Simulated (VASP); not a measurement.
# Ti2P3: relaxation of cell and atoms with PBE

Ti2P3:

```
Ti P
1.0
     1.72136    0.99383    7.97937
    -1.72136    0.99383    7.97937
     0.00000   -1.98765    7.97937
Ti P
2 3
Direct
  0.40000 0.40000 0.40000
  0.60000 0.60000 0.60000
  0.00000 0.00000 0.00000
  0.20950 0.20950 0.20950
  0.79050 0.79050 0.79050
```

```yaml
Program: VASP 6.6.1
Task: relaxation of cell and atoms
Functional: PBE
Potentials_or_basis: VASP PAW PBE potentials, release 64 (Ti_sv, P)
Cutoff: 600 eV
k_mesh: 6 × 6 × 6
Occupations: gaussian, width 0.1 eV
Spin: no spin polarisation
Dipole_correction: no
Further_INCAR_settings: ALGO = Normal; EDIFF = 1e-06; IBRION = 2; EDIFFG = -0.04; NSW = 90; ISIF = 3
```

* Relaxed volume: 15.48 Å³/atom
* Relaxed cell: a = 8.345 Å, b = 8.345 Å, c = 8.345 Å, α = 22.93°, β = 22.93°, γ = 22.93°
* Space group after relaxing (to 0.1 Å): R-3m (No. 166)
* Energy gained by relaxing: 95.8 meV/atom
* Ionic steps: 12
* Pressure after relaxing: 0.1 GPa
* Largest force after relaxing: 0.034 eV/Å
* Band gap on the k mesh: zero (an odd number of electrons rules out a gap without spin polarisation)

Forces on the atoms (eV/Å):
```
Ti   0.000  0.000  0.027
Ti   0.000  0.000 -0.027
P    0.000  0.000  0.000
P    0.000  0.000 -0.034
P    0.000  0.000  0.034
```

Step by step:
| step | energy change (eV) | largest force (eV/Å) | pressure (GPa) | volume (Å³) |
| --- | --- | --- | --- | --- |
| 1 | 0.0000 | 1.9462 | 2.09 | 81.90 |
| 2 | -0.2765 | 0.7054 | -4.79 | 84.45 |
| 3 | -0.2843 | 0.4949 | -5.79 | 84.93 |
| 4 | -0.4190 | 0.4646 | 0.69 | 78.87 |
| 5 | -0.4270 | 0.3003 | -0.69 | 79.92 |
| 6 | -0.4418 | 0.3327 | 0.02 | 79.16 |
| 7 | -0.4530 | 0.3687 | 1.50 | 77.75 |
| 8 | -0.4604 | 0.2971 | 1.05 | 77.82 |
| 9 | -0.4698 | 0.2711 | -0.30 | 78.04 |
| 10 | -0.4731 | 0.2108 | -0.25 | 77.91 |
| 11 | -0.4786 | 0.0458 | -0.02 | 77.53 |
| 12 | -0.4789 | 0.0336 | 0.10 | 77.40 |

Final structure:
```
Ti P
1.0
     1.65855    0.95756    8.12269
    -1.65855    0.95756    8.12269
     0.00000   -1.91512    8.12269
Ti P
2 3
Direct
  0.39353 0.39353 0.39353
  0.60647 0.60647 0.60647
  0.00000 0.00000 0.00000
  0.20262 0.20262 0.20262
  0.79738 0.79738 0.79738
```

Levels at points of the mesh, in eV from the Fermi level:
| k point | band 15 | band 16 | band 17 | band 18 | band 19 | band 20 | band 21 | band 22 | band 23 |
| --- | --- | --- | --- | --- | --- | --- | --- | --- | --- |
| (0.00, 0.00, 0.00) | -1.97 | -0.64 | -0.64 | 0.15 | 0.58 | 0.58 | 1.40 | 1.40 | 1.97 |
| (0.50, 0.00, 0.00) | -3.61 | -2.45 | -1.79 | -1.52 | -1.15 | 0.71 | 0.92 | 1.10 | 1.74 |
| (0.50, 0.50, 0.00) | -2.77 | -2.62 | -1.95 | -1.34 | -1.27 | -0.05 | 0.53 | 0.98 | 2.27 |
| (0.50, 0.50, 0.50) | -1.45 | -1.04 | -0.31 | -0.31 | 0.52 | 0.52 | 0.92 | 0.92 | 1.50 |

It took 52 min on 1 thread of Intel(R) Xeon(R) 6975P-C (Granite Rapids) (shared host), peak memory 0.76 GiB.

Caveat: an odd number of electrons without spin polarisation forces a metal; a magnetic or distorted state may lie lower.
